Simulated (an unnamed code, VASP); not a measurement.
## One calculation of BN, two programs

```xyz
4
Lattice="2.4883 0.0000 0.0000 -1.2442 2.1550 0.0000 0.0000 0.0000 6.4943" Properties=species:S:1:pos:R:3 pbc="T T T"
B     0.0000    1.4366    1.6236
B     1.2442    0.7183    4.8708
N     0.0000    1.4366    4.8708
N     1.2442    0.7183    1.6236
```

Alike in both runs: functional LDA; k mesh 12 × 12 × 4; occupations gaussian, width 0.02 eV; no spin polarisation.

The unnamed code relaxed the structure, and its values are those at the end. VASP's run is a single point on that final structure, the one shown.

```csv
,VASP,unnamed code
version,VASP 6.6.1,unnamed code
potentials or method,"VASP PAW LDA potentials, release 64 (B, N), cutoff 600 eV","scalar-relativistic, plane waves, PAW"
valence electrons in the cell,16,16
```

|  | VASP | unnamed code | unnamed code less VASP |
| --- | --- | --- | --- |
| gap on the k mesh at the Fermi level (eV) | 4.05 | 4.07 | +0.012 |
| least direct gap on the mesh (eV) | 4.47 | 4.48 | +0.012 |
| pressure (GPa) | 0.5 | 0.0 | -0.47 |

LDA's correlation is that of Perdew and Zunger in VASP and of Perdew and Wang (1992) in the unnamed code.

How long it took:

|  | unnamed code | VASP |
| --- | --- | --- |
| wall time | 5.6 s | not given |
| run on | 2 threads | 1 core |
| processor | Intel Xeon Platinum 8488C (Sapphire Rapids) | Intel Xeon 6975P-C (Granite Rapids) |
| launch command | `dft run input.yaml --threads 2 --pin off --max-ram 5120MiB --backend cpu --events-out ev --progress --plain --runs-dir out` | `mpirun -np 1 vasp_std > vasp.out` |

Each time is that of a single run on a host shared with other jobs, which can slow it. The unnamed code's time covers its whole relaxation, of 6 steps. The unnamed code was a development build. These times show the scale of the cost.
